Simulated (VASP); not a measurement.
Input of a VASP 6.6.1 run:

The input INCAR:

```
SYSTEM = Ga4As3P
PREC = Accurate
ENCUT = 520
EDIFF = 1E-6
ISMEAR = -1
SIGMA = 0.02
LREAL = .FALSE.
LASPH = .TRUE.
NELM = 100
ALGO = Normal
ISIF = 2
LWAVE = .FALSE.
LCHARG = .FALSE.
GGA = PE
NBANDS = 46
```

The input KPOINTS:

```
Automatic mesh
0
G
  4 6 4
  0 0 0
```

The input POSCAR:

```
Ga4As3P
1.0
    6.5216444484      0.0000000000     -0.0001349729
    0.0000000000      3.9572506350      0.0000000000
   -0.0001437437      0.0000000000      6.8477943918
P As Ga
1 3 4
Direct
   -0.0006877450      0.0000000000      0.3325459746
    0.0013853510      0.5000000000      0.8337885574
    0.4998535431      0.5000000000      0.1694690733
    0.5018208264      0.0000000000      0.6642562170
    0.3643013293      0.0000000000      0.3333257153
    0.3772590441      0.5000000000      0.8335956129
    0.8778204364      0.5000000000      0.1736205984
    0.8782472147      0.0000000000      0.6593982511
```

Potentials or basis: VASP PAW PBE potentials, release 64 (P, As, Ga_d).

The run is started by

```bash
$ cat potpaw_PBE.64/P/POTCAR potpaw_PBE.64/As/POTCAR potpaw_PBE.64/Ga_d/POTCAR > POTCAR
$ mpirun -np 1 vasp_std > vasp.out
```

Q: Estimate the band gap on the k mesh.

A: 0.73 eV.

Q: What does it give for the pressure?

A: 2.8 GPa.

Forces in eV/Å, atoms in the order of the input:
```
P   -0.005  0.000 -0.010
As  -0.010  0.000  0.013
As   0.017  0.000  0.008
As   0.011  0.000 -0.006
Ga  -0.069  0.000 -0.005
Ga   0.001  0.000  0.004
Ga   0.035  0.000  0.055
Ga   0.020  0.000 -0.058
```

Caveat: semilocal functionals underestimate gaps, and a narrow one can read as zero. A k mesh can miss the band edges.

Run time: the PBE single point behind this (8 atoms in its input) took 5.9 min (wall time) on one MPI rank of Intel Xeon 8481C. The host was shared, so the time is rough.
